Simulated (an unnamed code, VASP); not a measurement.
**Yb in VASP and in the unnamed code**

```xyz
1
Lattice="0.0000 2.7063 2.7063 2.7063 0.0000 2.7063 2.7063 2.7063 0.0000" Properties=species:S:1:pos:R:3 pbc="T T T"
Yb    0.0000    0.0000    0.0000
```

Change from the starting cell: volume scaled by 0.98, PAW files.

Alike in both runs: task electric field gradients; functional PBEsol; k mesh 12 × 12 × 12; occupations fermi-dirac, width 0.03 eV; no spin polarisation.

```csv
,VASP,unnamed code
version,VASP 6.6.1,unnamed code
potentials or method,"VASP PAW PBE potentials, release 64 (Yb)","PAW with the unnamed code's default frozen-core files, scalar-relativistic"
plane-wave cutoff (eV),520,420
valence electrons in the cell,24,24
```

The unnamed code gave:

| Quantity | Value |
| --- | --- |
| pressure (GPa) | -3.0 |

**Question.** Which values does VASP return?

**Answer.** Pressure (GPa): -3.2.

VASP's potentials were made for PBE, not for PBEsol.

Spin-orbit coupling is off throughout.

How long it took:

|  | VASP | unnamed code |
| --- | --- | --- |
| wall time | not given | 3.7 s |
| run on | 1 core | 1 thread |
| processor | Intel Xeon Platinum 8259CL (Skylake/Cascade Lake) | not recorded |
| launch command | `mpirun -np 1 vasp_std > vasp.out` | `dft run input.yaml --threads 1 --pin off --max-ram 3072MiB --backend cpu --events-out ev --progress --plain --runs-dir out` |

Each run was timed once on a host shared with other jobs, which can slow it. A run may also have computed things that aren't shown. The unnamed code was a development build. These times show the scale of the cost.
